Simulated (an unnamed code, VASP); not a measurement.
## GaN in VASP and in the unnamed code

```
CELL_PARAMETERS angstrom
3.18000 0.00000 0.00000
-1.59000 2.75396 0.00000
0.00000 0.00000 5.16600
ATOMIC_POSITIONS crystal
Ga 0.33333 0.66667 0.95354
Ga 0.66667 0.33333 0.50000
N 0.33333 0.66667 0.37500
N 0.66667 0.33333 0.87500
```

Alike in both runs: task single point; functional PBE; k mesh 12 × 12 × 6; occupations gaussian, width 0.05 eV; no spin polarisation.

|  | VASP | unnamed code |
| --- | --- | --- |
| version | VASP 6.6.1 | unnamed code |
| potentials or method | VASP PAW PBE potentials, release 64 (Ga_d, N), cutoff 520 eV | scalar-relativistic, plane waves, PAW |
| valence electrons in the cell | 36 | 36 |

|  | VASP | unnamed code | unnamed code less VASP |
| --- | --- | --- | --- |
| gap on the k mesh at the Fermi level (eV) | 1.62 | 1.62 | -0.002 |
| least direct gap on the mesh (eV) | 1.62 | 1.62 | -0.002 |
| pressure (GPa) | 9.9 | 10.0 | +0.03 |
| traceless stress, the component that is largest in VASP (GPa) | -5.05 | -5.17 | -0.121 |
| rms of the force components (eV/Å) | 1.097 | 1.095 | -0.0019 |

Atom by atom the forces differ by 0.006 eV/Å (rms over components).

How long it took:

- unnamed code: 2.8 s of wall time on 2 threads of an Intel Xeon Platinum 8488C (Sapphire Rapids), started by `dft run input.yaml --threads 2 --pin off --max-ram 5120MiB --backend cpu --events-out ev --progress --plain --runs-dir out`.

Each run was timed once on a host shared with other jobs, which can slow it. A run may also have computed things that aren't shown. The unnamed code was a development build.
